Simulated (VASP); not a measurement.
# TaN in VASP: a series of runs, part 2 of 2

VASP 6.6.1. Earlier steps stand in the parts before.

## Step 3: Single point, PBEsol (atoms moved at random and the cell strained at random)

INCAR reads:

```
SYSTEM = TaN
  PREC = Accurate
  ENCUT = 520
  EDIFF = 1E-7
  ISMEAR = 0
  SIGMA = 0.1
  LREAL = .False.
  LASPH = .True.
  NELM = 100
  ALGO = Normal
  ISIF = 2
  LWAVE = .False.
  LCHARG = .True.
  GGA = PS
  LELF = .True.
  LVHAR = .True.
  NBANDS = 24
```

KPOINTS reads:

```
regular mesh
0
Gamma
  14 14 8
  0 0 0
```

POSCAR reads:

```
TaN
1.0
    3.0415830875     -0.0050630018      0.0152500055
   -1.5251762320      2.6416911690     -0.0082853473
    0.0247000000     -0.0012350000      4.9574382000
Ta N
2 2
Direct
    0.3401878018      0.6673329855     -0.0063866397
    0.6393698815      0.3184774537      0.5069979757
    0.3528728001      0.6823554448      0.3761497976
    0.6675746882      0.3318379020      0.8932388664
```

Potentials or basis: VASP PAW PBE potentials, release 64 (Ta_pv, N).

Launch:

```bash
$ cat potpaw_PBE.64/Ta_pv/POTCAR potpaw_PBE.64/N/POTCAR > POTCAR
$ mpirun -np 1 vasp_std > vasp.out
```

OUTCAR:

```text
SYSTEM = TaN
   PREC = Accurate
   ENCUT = 520
   EDIFF = 1E-7
   ISMEAR = 0
   LREAL = .False.
   LASPH = .True.
   NELM = 100
   ISIF = 2
   GGA = PS

 ion  position               nearest neighbor table
   1  0.340  0.667  0.994-   4 1.81   4 1.82   4 1.84   3 1.90   2 2.95   2 2.96   2 3.05   2 3.07
                             2 3.08   2 3.13
   2  0.639  0.318  0.507-   3 1.80   3 1.84   4 1.92   3 1.98   1 2.95   1 2.96   1 3.05   1 3.07
                             1 3.08   1 3.13
   3  0.353  0.682  0.376-   2 1.80   2 1.84   1 1.90   2 1.98
   4  0.668  0.332  0.893-   1 1.81   1 1.82   1 1.84   2 1.92

  LATTYP: Found a triclinic cell.
 ALAT       =     3.0416255317
 B/A-ratio  =     0.9999924593
 C/A-ratio  =     1.6298850186
 COS(alpha) =     0.0045577983
 COS(beta)  =     0.0099964011
 COS(gamma) =     0.4971168033

  Lattice vectors:

 A1 = (   3.0415830875,  -0.0050630018,   0.0152500055)
 A2 = (   1.5164068555,   2.6366281672,   0.0069646582)
 A3 = (   0.0247000000,  -0.0012350000,   4.9574382000)

Analysis of symmetry for initial positions (statically):
=====================================================================
 Subroutine PRICEL returns:
 Original cell was already a primitive cell.

 Routine SETGRP: Setting up the symmetry group for a
 triclinic supercell.

 Subroutine GETGRP returns: Found  1 space group operations
 (whereof  1 operations were pure point group operations)
 out of a pool of  2 trial point group operations.

The static configuration has the point symmetry C_1 .

Analysis of symmetry for dynamics (positions and initial velocities):
=====================================================================
 Subroutine PRICEL returns:
 Original cell was already a primitive cell.

 Routine SETGRP: Setting up the symmetry group for a
 triclinic supercell.

 Subroutine GETGRP returns: Found  1 space group operations
 (whereof  1 operations were pure point group operations)
 out of a pool of  2 trial point group operations.

The dynamic configuration has the point symmetry C_1 .

 Subroutine INISYM returns: Found  1 space group operations
 (whereof  1 operations are pure point group operations),
 and found     1 'primitive' translations

----------------------------------------------------------------------------------------

                                     Primitive cell

  volume of cell :      39.7934

  direct lattice vectors                    reciprocal lattice vectors
     3.041583087 -0.005063002  0.015250006     0.329100415  0.190000612 -0.001592381
    -1.525176232  2.641691169 -0.008285347     0.000630273  0.378909558  0.000091254
     0.024700000 -0.001235000  4.957438200    -0.001011321  0.000048793  0.201722139

  length of vectors
     3.041625532  3.050371030  4.957499886     0.380012962  0.378910093  0.201724680

  position of ions in fractional coordinates (direct lattice)
     0.340187802  0.667332986  0.993613360
     0.639369882  0.318477454  0.506997976
     0.352872800  0.682355445  0.376149798
     0.667574688  0.331837902  0.893238866

  ion indices of the primitive-cell ions
   primitive index   ion index
                 1           1
                 2           2
                 3           3
                 4           4

----------------------------------------------------------------------------------------

[... 26 lines left out ...]
  0.000000  0.000000  0.000000      1.000000
  0.071429  0.000000  0.000000      2.000000
  0.142857 -0.000000  0.000000      2.000000
  0.214286 -0.000000  0.000000      2.000000
  0.285714  0.000000  0.000000      2.000000
  0.357143  0.000000  0.000000      2.000000
[... 16 lines left out ...]
 -0.000000  0.142857  0.000000      2.000000
  0.071429  0.142857  0.000000      2.000000
 [... further k-points ...]
   k-points           NKPTS =    788   k-points in BZ     NKDIM =    788   number of bands    NBANDS=     24
   number of dos      NEDOS =    301   number of ions     NIONS =      4
   total plane-waves  NPLWV =  23040
   dimension x,y,z NGX =    24 NGY =   24 NGZ =   40
   dimension x,y,z NGXF=    48 NGYF=   48 NGZF=   80
   ions per type =               2   2
   NGX,Y,Z   is equivalent  to a cutoff of  13.12, 13.08, 13.41 a.u.
   NGXF,Y,Z  is equivalent  to a cutoff of  26.24, 26.16, 26.83 a.u.
 SYSTEM =  TaN
   PREC   = accura    normal or accurate (medium, high low for compatibility)
   ISTART =      0    job   : 0-new  1-cont  2-samecut
   ICHARG =      2    charge: 1-file 2-atom 10-const
   ISPIN  =      1    spin polarized calculation?
   LNONCOLLINEAR =      F non collinear calculations
   LSORBIT =      F    spin-orbit coupling
   LASPH  =      T    aspherical Exc in radial PAW
   ENCUT  =  520.0 eV  38.22 Ry    6.18 a.u.   5.66  5.67  9.22*2*pi/ulx,y,z
   NELM   =    100;   NELMIN=  2; NELMDL= -5     # of ELM steps
   EDIFF  = 0.1E-06   stopping-criterion for ELM
   LREAL  =      F    real-space projection
   EDIFFG = 0.1E-05   stopping-criterion for IOM
   NSW    =      0    number of steps for IOM
   IBRION =     -1    ionic relax: 0-MD 1-quasi-New 2-CG
   NFREE  =      0    steps in history (QN), initial steepest desc. (CG)
   ISIF   =      2    stress and relaxation
   ISYM   =      2    0-nonsym 1-usesym 2-fastsym
   POTIM  = 0.5000    time-step for ionic-motion
   TEBEG  =    0.0;   TEEND  =   0.0 temperature during run
   PSTRESS=    0.0 pullay stress
   NELECT =      32.0000    total number of electrons
   NUPDOWN=      -1.0000    fix difference up-down
   EMIN   =  10.00;   EMAX   =-10.00  energy-range for DOS
   EFERMI =   0.00;   METHOD = LEGACY
   ISMEAR =     0;   SIGMA  =   0.10  broadening in eV -4-tet -1-fermi 0-gaus
   EFERMI_NEDOS =   21; number of points for ismear=-14 and -15
   IALGO  =     38    algorithm
   IMIX   =      4    mixing-type and parameters
     AMIX     =   0.40;   BMIX     =  1.00
     AMIX_MAG =   1.60;   BMIX_MAG =  1.00
  volume/ion in A,a.u.               =       9.95        67.13
  Fermi-wavevector in a.u.,A,eV,Ry     =   1.522374  2.876869 31.533161  2.317622
  Thomas-Fermi vector in A             =   2.630962
   LORBIT       =      0    0 simple, 1 ext, 2 COOP (PROOUT), +10 PAW based schemes
   GGA     = PS    functional components
   LHFCALC =     F    Hartree Fock is set to
   AEXX    =    0.0000 exact exchange contribution
   IVDW    =     0    specifies the selected vdW correction
   LEPSILON=     F    determine dielectric tensor
   LRPA    =     F    only Hartree local field effects (RPA)
 non-spin polarized calculation
 Gauss-broadening in eV      SIGMA  =   0.10
  energy-cutoff  :      520.00
  volume of cell :       39.79
 maximum number of plane-waves:      1099
   NGX = 11   NGY = 11   NGZ = 19

 number of electron      31.9999999 magnetization

 Free energy of the ion-electron system (eV)
  ---------------------------------------------------
  ext. energy  EPLUGINS =         0.00000000
  ---------------------------------------------------
  free energy    TOTEN  =       -40.62300665 eV

  energy without entropy =      -40.61485753  energy(sigma->0) =      -40.61893209

 E-fermi :   9.5614     XC(G=0): -13.6956

 val. band max:        9.5607762671   @ k =   0.4286  -0.3571   0.3750
 cond. band min:       9.5613895632   @ k =   0.5000  -0.0714   0.2500
 fundamental gap:      0.0006132961
 Fermi energy:         9.5613736594

 k-point     1 :       0.0000    0.0000    0.0000
  band No.  band energies     occupation
      1     -26.4694      2.00000
      2     -25.4652      2.00000
      3     -25.3677      2.00000
      4     -25.2141      2.00000
      5     -25.1218      2.00000
      6     -24.9982      2.00000
[... 637 lines left out ...]
     23      16.8170      0.00000
     24      17.9712      0.00000

 [... further k-points ...]

------------------------ aborting loop because EDIFF is reached ----------------------------------------

  FORCE on cell =-STRESS in cart. coord.  units (eV):
  Direction    XX          YY          ZZ          XY          YZ          ZX
  --------------------------------------------------------------------------------------
  -------------------------------------------------------------------------------------
  Total       32.0636851     37.9526435     28.1552457     -3.8161008      1.4621681      0.7948438
  in kB     1290.9619237   1528.0657094   1133.5986495   -153.6454967     58.8704410     32.0023425
  external PRESSURE =    1317.5420942 kB  Pullay stress =       0.0000000 kB

 VOLUME and BASIS-vectors are now :
 -----------------------------------------------------------------------------
  energy-cutoff  :      520.00
  volume of cell :       39.79
      direct lattice vectors                 reciprocal lattice vectors
     3.041583087 -0.005063002  0.015250006     0.329100415  0.190000612 -0.001592381
    -1.525176232  2.641691169 -0.008285347     0.000630273  0.378909558  0.000091254
     0.024700000 -0.001235000  4.957438200    -0.001011321  0.000048793  0.201722139

 POSITION                                       TOTAL-FORCE (eV/Angst)
 -----------------------------------------------------------------------------------
      0.04145      1.75994      4.92544        -0.926045     -0.286220      2.238464
      1.47149      0.83746      2.52052         2.152787      2.403075      3.016548
      0.04187      1.80032      1.86447        -1.798223     -2.202723     -2.684407
      1.54644      0.87213      4.43561         0.571481      0.085868     -2.570604
 -----------------------------------------------------------------------------------
    total drift:                               -0.000199     -0.000212      0.000062

  FREE ENERGIE OF THE ION-ELECTRON SYSTEM (eV)
  ---------------------------------------------------
  free  energy   TOTEN  =       -40.6230066535 eV

  energy  without entropy=      -40.6148575297  energy(sigma->0) =      -40.61893209
```

Run time: 3.8 min. Hardware: 1 thread of Intel Xeon 6975P-C (Granite Rapids), shared host; peak memory 0.68 GiB.

Results:

| Quantity | Value |
| --- | --- |
| Free energy | -40.6230 eV |
| Pressure | 131.8 GPa |
| Largest force | 4.417 eV/Å |
| Band gap on the k mesh | zero (bands 16 and 17 overlap by 2.49 eV) |

Forces in eV/Å, atoms in the order of the input:
```
Ta  -0.926 -0.286  2.238
Ta   2.153  2.403  3.017
N   -1.798 -2.203 -2.684
N    0.571  0.086 -2.571
```

Caveat: the cell differs from its parent crystal (atoms moved at random and the cell strained at random); the stress differs along the axes, from 113 to 153 GPa; the PAW data sets were made with another functional, which shifts forces and pressure a little; spin-orbit coupling is left out, which moves the levels of the heavy elements.
